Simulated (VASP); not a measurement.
# AlGa2P3 (I-4m2) in VASP: relaxation of cell and atoms with PBE

Aim: the relaxation of cell and atoms of AlGa2P3 with PBE.

All numbers are computed with VASP 6.6.1; they aren't measurements. Logs are shortened: lines on timing, memory, paths and dates and some standing lists are left out, and cuts for length are marked.

## (1) The cell of the first run

The structure is tetragonal, space group I-4m2 (No. 119). The conventional cell has a = 3.897 Å, b = 3.897 Å, c = 16.488 Å, α = 90.00°, β = 90.00°, γ = 90.00°. Al (site symmetry -4m2) has 4 P at 2.38 Å within 3.1 Å. Ga (site symmetry 2mm) has 4 P at 2.38 to 2.39 Å within 3.1 Å. Within 3.1 Å of P (site symmetry 2mm) lie 2 Al at 2.38 Å and 2 Ga at 2.39 Å. Within 3.1 Å of P (site symmetry -4m2) lie 4 Ga at 2.38 Å.

## (2) Relaxation of cell and atoms, PBE

Contents of INCAR:

```
ALGO = Normal
EDIFF = 1E-6
EDIFFG = -0.01
ENCUT = 600
GGA = PE
IBRION = 2
ISIF = 3
ISMEAR = 0
LASPH = True
LCHARG = False
LREAL = False
LWAVE = False
NELM = 80
NSW = 100
PREC = Accurate
SIGMA = 0.02
```

Contents of KPOINTS:

```
k-points
0
Gamma
  10 10 10
```

Contents of POSCAR:

```
AlGa2P3
1.0
   -1.9484181258      1.9484181258      8.2441097391
    1.9484181258     -1.9484181258      8.2441097391
    1.9484181258      1.9484181258     -8.2441097391
Al Ga P
1 2 3
Direct
    0.5000000000      0.5000000000      0.0000000000
    0.8333175153      0.8333175153      0.0000000000
    0.1666824847      0.1666824847      0.0000000000
    0.4170313967      0.9170313967      0.5000000000
    0.0829686033      0.5829686033      0.5000000000
    0.7500000000      0.2500000000      0.5000000000
```

Potentials or basis: VASP PAW PBE potentials, release 64 (Al, Ga_d, P).

Started as:

```bash
$ cat potpaw_PBE.64/Al/POTCAR potpaw_PBE.64/Ga_d/POTCAR potpaw_PBE.64/P/POTCAR > POTCAR
$ mpirun -np 1 vasp_std > vasp.out
```

OUTCAR:

```text
EDIFF = 1E-6
   EDIFFG = -0.01
   ENCUT = 600
   GGA = PE
   IBRION = 2
   ISIF = 3
   ISMEAR = 0
   LASPH = True
   LREAL = False
   NELM = 80
   NSW = 100
   PREC = Accurate

 ion  position               nearest neighbor table
   1  0.500  0.500  0.000-   5 2.38   4 2.38   5 2.38   4 2.38
   2  0.833  0.833  0.000-   6 2.38   6 2.38   4 2.39   4 2.39
   3  0.167  0.167  0.000-   6 2.38   6 2.38   5 2.39   5 2.39
   4  0.417  0.917  0.500-   1 2.38   1 2.38   2 2.39   2 2.39
   5  0.083  0.583  0.500-   1 2.38   1 2.38   3 2.39   3 2.39
   6  0.750  0.250  0.500-   2 2.38   3 2.38   2 2.38   3 2.38

  LATTYP: Found a body centered tetragonal cell.
 ALAT       =     3.8968362516
 C/A-ratio  =     4.2311809924

  Lattice vectors:

 A1 = (  -1.9484181258,   1.9484181258,   8.2441097391)
 A2 = (   1.9484181258,  -1.9484181258,   8.2441097391)
 A3 = (   1.9484181258,   1.9484181258,  -8.2441097391)

Analysis of symmetry for initial positions (statically):
=====================================================================
 Subroutine PRICEL returns:
 Original cell was already a primitive cell.

 Routine SETGRP: Setting up the symmetry group for a
 body centered tetragonal supercell.

 Subroutine GETGRP returns: Found  8 space group operations
 (whereof  8 operations were pure point group operations)
 out of a pool of 16 trial point group operations.

The static configuration has the point symmetry D_2d.

Analysis of symmetry for dynamics (positions and initial velocities):
=====================================================================
 Subroutine PRICEL returns:
 Original cell was already a primitive cell.

 Routine SETGRP: Setting up the symmetry group for a
 body centered tetragonal supercell.

 Subroutine GETGRP returns: Found  8 space group operations
 (whereof  8 operations were pure point group operations)
 out of a pool of 16 trial point group operations.

The dynamic configuration has the point symmetry D_2d.

 Subroutine INISYM returns: Found  8 space group operations
 (whereof  8 operations are pure point group operations),
 and found     1 'primitive' translations

[... 166 lines left out ...]
  energy-cutoff  :      600.00
  volume of cell :      125.19
      direct lattice vectors                 reciprocal lattice vectors
    -1.948418126  1.948418126  8.244109739     0.000000000  0.256618430  0.060649362
     1.948418126 -1.948418126  8.244109739     0.256618430  0.000000000  0.060649362
     1.948418126  1.948418126 -8.244109739     0.256618430  0.256618430  0.000000000

 POSITION                                       TOTAL-FORCE (eV/Angst)
 -----------------------------------------------------------------------------------
      0.00000      0.00000      8.24411        -0.000000      0.000000      0.000000
      0.00000      0.00000     13.73992         0.000000     -0.000000      0.001336
      0.00000      0.00000      2.74830         0.000000     -0.000000     -0.001336
      1.94842      0.00000      6.87611         0.000000      0.000000      0.006634
      1.94842      0.00000      1.36800        -0.000000     -0.000000     -0.006634
      0.00000      1.94842      4.12205        -0.000000      0.000000      0.000000
 -----------------------------------------------------------------------------------
    total drift:                                0.000001     -0.000001      0.000000

  FREE ENERGIE OF THE ION-ELECTRON SYSTEM (eV)
  ---------------------------------------------------
  free  energy   TOTEN  =       -28.6206967440 eV

  energy  without entropy=      -28.6206967440  energy(sigma->0) =      -28.62069674

--------------------------------------- Ionic step        2  -------------------------------------------

 number of electron      44.0000000 magnetization

 Free energy of the ion-electron system (eV)
  ---------------------------------------------------
  ext. energy  EPLUGINS =         0.00000000
  ---------------------------------------------------
  free energy    TOTEN  =       -28.62074243 eV

  energy without entropy =      -28.62074243  energy(sigma->0) =      -28.62074243

 E-fermi :   4.4351     XC(G=0):  -9.5014

 val. band max:        4.3449223579   @ k =   0.0000   0.0000   0.0000
 cond. band min:       6.0229587120   @ k =   0.5000   0.5000   0.0000
 fundamental gap:      1.6780363542
 Fermi energy:         4.4350744865

 k-point     1 :       0.0000    0.0000    0.0000
  band No.  band energies     occupation
      1     -10.1022      2.00000
      2     -10.0470      2.00000
      3     -10.0063      2.00000
      4     -10.0063      2.00000
      5      -9.9771      2.00000
      6      -9.9771      2.00000
[... 685 lines left out ...]
     25       8.1232      0.00000
     26       8.3135      0.00000

 [... further k-points ...]

------------------------ aborting loop because EDIFF is reached ----------------------------------------

  FORCE on cell =-STRESS in cart. coord.  units (eV):
  Direction    XX          YY          ZZ          XY          YZ          ZX
  --------------------------------------------------------------------------------------
  -------------------------------------------------------------------------------------
  Total       -0.0137486     -0.0137486      0.0422047      0.0000000      0.0000000     -0.0000000
  in kB       -0.1759622     -0.1759622      0.5401572      0.0000000      0.0000000     -0.0000000
  external PRESSURE =       0.0627443 kB  Pullay stress =       0.0000000 kB

 VOLUME and BASIS-vectors are now :
 -----------------------------------------------------------------------------
  energy-cutoff  :      600.00
  volume of cell :      125.18
      direct lattice vectors                 reciprocal lattice vectors
    -1.947860467  1.947860467  8.248501892     0.000000000  0.256691898  0.060617068
     1.947860467 -1.947860467  8.248501892     0.256691898  0.000000000  0.060617068
     1.947860467  1.947860467 -8.248501892     0.256691898  0.256691898  0.000000000

 POSITION                                       TOTAL-FORCE (eV/Angst)
 -----------------------------------------------------------------------------------
      0.00000      0.00000      8.24850         0.000000     -0.000000     -0.000000
      0.00000      0.00000     13.74731        -0.000000      0.000000      0.001816
      1.94786      1.94786     -5.49880        -0.000000      0.000000     -0.001816
      1.94786      0.00000      6.88009         0.000000     -0.000000      0.002188
      1.94786      0.00000      1.36841         0.000000     -0.000000     -0.002188
      0.00000      1.94786      4.12425         0.000000     -0.000000     -0.000000
 -----------------------------------------------------------------------------------
    total drift:                                0.000001     -0.000001     -0.000000

  FREE ENERGIE OF THE ION-ELECTRON SYSTEM (eV)
  ---------------------------------------------------
  free  energy   TOTEN  =       -28.6207424321 eV

  energy  without entropy=      -28.6207424321  energy(sigma->0) =      -28.62074243

 reached required accuracy - stopping structural energy minimisation
```

CONTCAR:

```text
AlGa2P3
   1.00000000000000
    -1.9478604665277812    1.9478604665277812    8.2485018922285054
     1.9478604665277812   -1.9478604665277812    8.2485018922285054
     1.9478604665277812    1.9478604665277812   -8.2485018922285054
  Al              Ga              P
     1     2     3
Direct
     0.5000000000000000    0.5000000000000000    0.0000000000000000
     0.8333214249371587    0.8333214249371587    0.0000000000000000
     0.1666785750628413    0.1666785750628413    1.0000000000000000
     0.4170508056991349    0.9170508056991349    0.5000000000000000
     0.0829491943008651    0.5829491943008651    0.5000000000000000
     0.7500000000000000    0.2500000000000000    0.5000000000000000

  0.00000000E+00  0.00000000E+00  0.00000000E+00
  0.00000000E+00  0.00000000E+00  0.00000000E+00
  0.00000000E+00  0.00000000E+00  0.00000000E+00
  0.00000000E+00  0.00000000E+00  0.00000000E+00
  0.00000000E+00  0.00000000E+00  0.00000000E+00
  0.00000000E+00  0.00000000E+00  0.00000000E+00
```

Wall time 72 min (1 thread of Oxide Virtual Turin-like, shared host); peak memory 0.93 GiB.

Results:

- Free energy: -28.6207 eV
- Energy gained by relaxing: 0.0 meV/atom
- Ionic steps: 2
- Pressure after relaxing: 0.0 GPa
- Band gap on the k mesh: 1.68 eV (least direct gap 1.78 eV)

Forces in eV/Å, atoms in the order of the input:
```
Al   0.000  0.000  0.000
Ga   0.000  0.000  0.002
Ga   0.000  0.000 -0.002
P    0.000  0.000  0.002
P    0.000  0.000 -0.002
P    0.000  0.000  0.000
```

Final structure:
```
CELL_PARAMETERS angstrom
-1.94786 1.94786 8.24850
1.94786 -1.94786 8.24850
1.94786 1.94786 -8.24850
ATOMIC_POSITIONS crystal
Al 0.50000 0.50000 0.00000
Ga 0.83332 0.83332 0.00000
Ga 0.16668 0.16668 0.00000
P 0.41705 0.91705 0.50000
P 0.08295 0.58295 0.50000
P 0.75000 0.25000 0.50000
```

Levels at points of the mesh, in eV from the valence-band top:
| k point | band 18 | band 19 | band 20 | band 21 | band 22 | band 23 | band 24 | band 25 | band 26 |
| --- | --- | --- | --- | --- | --- | --- | --- | --- | --- |
| (0.00, 0.00, 0.00) | -1.93 | -1.93 | -0.02 | 0.00 | 0.00 | 1.78 | 1.82 | 2.34 | 2.99 |
| (0.50, 0.00, 0.00) | -2.45 | -1.08 | -1.01 | -0.95 | -0.94 | 1.88 | 3.03 | 3.36 | 4.71 |
| (0.50, 0.50, 0.00) | -3.05 | -2.96 | -2.92 | -2.39 | -2.39 | 1.68 | 1.99 | 3.29 | 3.61 |
| (0.50, 0.50, 0.50) | -1.81 | -0.98 | -0.98 | -0.78 | -0.78 | 1.68 | 2.00 | 2.88 | 3.16 |

A k mesh can miss the band edges.
